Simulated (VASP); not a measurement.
A run of VASP 6.6.1:

File INCAR:

```
SYSTEM = Na2AgBr3
PREC = Accurate
ENCUT = 520
EDIFF = 1E-6
ISMEAR = -1
SIGMA = 0.05
LREAL = .False.
LASPH = .True.
NELM = 100
ALGO = Normal
ISIF = 2
LWAVE = .False.
LCHARG = .False.
GGA = PS
NBANDS = 32
```

Contents of KPOINTS:

```
Automatic mesh
0
Gamma
  6 6 6
  0 0 0
```

The input POSCAR:

```
Na2AgBr3
1.0
   -2.0749301452      2.9181627644      6.1434871858
    2.0771057284     -2.9179052120      6.1441021828
    2.0751215215      2.9180568952     -6.1433737189
Na Ag Br
2 1 3
Direct
    0.6636888457      0.6674472162      0.0006552014
    0.3306995733      0.3346323309      0.0008186800
   -0.0028589571      0.0010307024      0.0006740617
    0.4971884561      0.0010639327      0.5007522078
    0.1560399262      0.6600764479      0.5009344567
    0.8383592821      0.3420573613      0.5005878422
```

Potentials or basis: VASP PAW PBE potentials, release 64 (Na_pv, Ag, Br).

The run is started by

```console
$ cat potpaw_PBE.64/Na_pv/POTCAR potpaw_PBE.64/Ag/POTCAR potpaw_PBE.64/Br/POTCAR > POTCAR
$ mpirun -np 1 vasp_std > vasp.out
```

Hardware: 1 thread of Intel Xeon 8481C (shared host).

Problem. How long does it take, and how much memory?

Solution. Run time: 21 min on 1 thread of Intel Xeon 8481C, with other jobs on the host, peak memory 0.74 GiB. Counts: scf iterations 13, k points 112.
